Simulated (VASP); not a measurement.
Crystal: Al2BiSb.

```
Sb Al Bi
1.0
     4.48828    0.00000    0.00000
     0.00000    4.43506    0.00000
     0.00000    0.00000    6.26137
Sb Al Bi
1 2 1
Direct
  0.00000 0.00000 0.00085
  0.00000 0.50000 0.75576
  0.50000 0.00000 0.24255
  0.50000 0.50000 0.50084
```

This cell differs from its parent crystal: uniaxial x strain +1.2%.

Base run:

| Item | Value |
| --- | --- |
| Program | VASP 6.6.1 |
| Functional | PBE |
| Potentials or basis | VASP PAW PBE potentials, release 64 (Sb, Al, Bi_d) |
| Cutoff | 520 eV |
| k mesh | 6 × 6 × 4 |
| Occupations | fermi-dirac, width 0.02 eV |
| Spin | no spin polarisation |

Its results: band gap on the k mesh 0.39 eV, direct; pressure 0.7 GPa; largest force 0.007 eV/Å.

Task: The run is repeated on the same cell with these changes: functional from PBE to r2SCAN; occupations from fermi-dirac, width 0.02 eV to gaussian, width 0.01 eV. What comes out?

Result: Band gap on the k mesh 0.86 eV, direct; pressure -0.6 GPa; largest force 0.031 eV/Å.

Caveats: spin-orbit coupling is left out, which moves the levels of the heavy elements; the PAW data sets were made with another functional, which shifts forces and pressure a little (some runs).

A k mesh can miss the band edges.

Wall-clock times with 4 atoms in the input: PBE single point, 63 s; r2SCAN single point, 4.4 min. They ran on one MPI rank of AMD EPYC 9R45 (Zen 5). Launch command: `mpirun -np 1 vasp_std > vasp.out`. This isn't a like-for-like benchmark. The hosts were shared with other jobs.
